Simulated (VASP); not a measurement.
Input of a VASP 6.6.1 run:

Contents of INCAR:

```
PREC = Accurate ; ENCUT = 600
EDIFF = 1E-6 ; ISMEAR = 0
SIGMA = 0.1 ; LREAL = Auto
LASPH = T ; NELM = 100
ALGO = Normal ; ISIF = 3
LWAVE = F ; LCHARG = F
GGA = PE ; IBRION = 2
NSW = 45 ; EDIFFG = -0.04
ISYM = 0
```

Contents of KPOINTS:

```
regular mesh
0
Gamma
  3 3 2
```

POSCAR

```
ZrZn6In3N5O5
1.0
    0.0099491800      0.0228777495      5.5178568292
   -0.0089214144      5.9392401609      0.0244601385
   -8.5171885968     -2.9567431279     -0.0275837421
N O Zn Zr In
5 5 6 1 3
Direct
    0.3671675881      0.7512938022      0.8126878953
    0.3775272915      0.5161698088      0.3896370988
    0.3644632607      0.1327343001      0.6076087826
    0.3920142994      0.3450214102      0.0090591066
    0.8587960797      0.0608994966      0.7866204678
    0.3682378806      0.9410275094      0.2000383885
    0.8858746798      0.4678669424      0.5945262604
    0.8789786198      0.2606791697      0.2014095393
    0.8872916068      0.8547468521      0.3890627320
    0.8688734712      0.6821054931      0.0045487358
    0.0111197816      0.7630406205      0.7952753893
    0.0151006649      0.5381455353      0.4099003917
    0.0051206992      0.1344936302      0.6077076706
    0.9983628076      0.9174286791      0.1958972610
    0.4979790846      0.0578280773      0.7993289242
    0.4942088445      0.6512608280      0.9818176075
    0.5063491977      0.2571195217      0.1943880708
    0.0079198961      0.3311663201      0.9746904353
    0.4924687712      0.4717556215      0.6164008159
    0.4976655505      0.8661840153      0.4140790375
```

Potentials or basis: VASP PAW PBE potentials, release 64 (N, O, Zn, Zr_sv, In_d).

Command:

```console
$ cat potpaw_PBE.64/N/POTCAR potpaw_PBE.64/O/POTCAR potpaw_PBE.64/Zn/POTCAR potpaw_PBE.64/Zr_sv/POTCAR potpaw_PBE.64/In_d/POTCAR > POTCAR
$ mpirun -np 1 vasp_std > vasp.out
```

Problem. Predict the space group after relaxing (to 0.1 Å).

Solution. P1 (No. 1).

Problem. What does it give for the relaxed volume?

Solution. 14.02 Å³/atom.

Problem. What does it give for the relaxed cell?

Solution. a = 5.525 Å, b = 5.947 Å, c = 9.027 Å, α = 109.08°, β = 90.34°, γ = 89.53°.

Final structure:
```
CELL_PARAMETERS angstrom
0.00950 0.02293 5.52535
-0.00801 5.94694 0.02451
-8.52673 -2.96189 -0.02691
ATOMIC_POSITIONS crystal
N 0.36724 0.75132 0.81268
N 0.37770 0.51614 0.38967
N 0.36456 0.13287 0.60753
N 0.39197 0.34503 0.00908
N 0.85861 0.06086 0.78669
O 0.36830 0.94091 0.20001
O 0.88576 0.46777 0.59469
O 0.87901 0.26069 0.20140
O 0.88726 0.85482 0.38917
O 0.86875 0.68191 0.00431
Zn 0.01082 0.76279 0.79529
Zn 0.01501 0.53813 0.40973
Zn 0.00495 0.13452 0.60754
Zn 0.99836 0.91764 0.19598
Zn 0.49804 0.05803 0.79936
Zn 0.49433 0.65129 0.98200
Zr 0.50654 0.25732 0.19440
In 0.00799 0.33121 0.97483
In 0.49257 0.47171 0.61630
In 0.49772 0.86603 0.41401
```

Time and hardware: the PBE cell relaxation behind this (20 atoms in its input) needed 50 min (wall time) on one MPI rank of Intel Xeon 8259CL. The host was shared, so the time is rough.
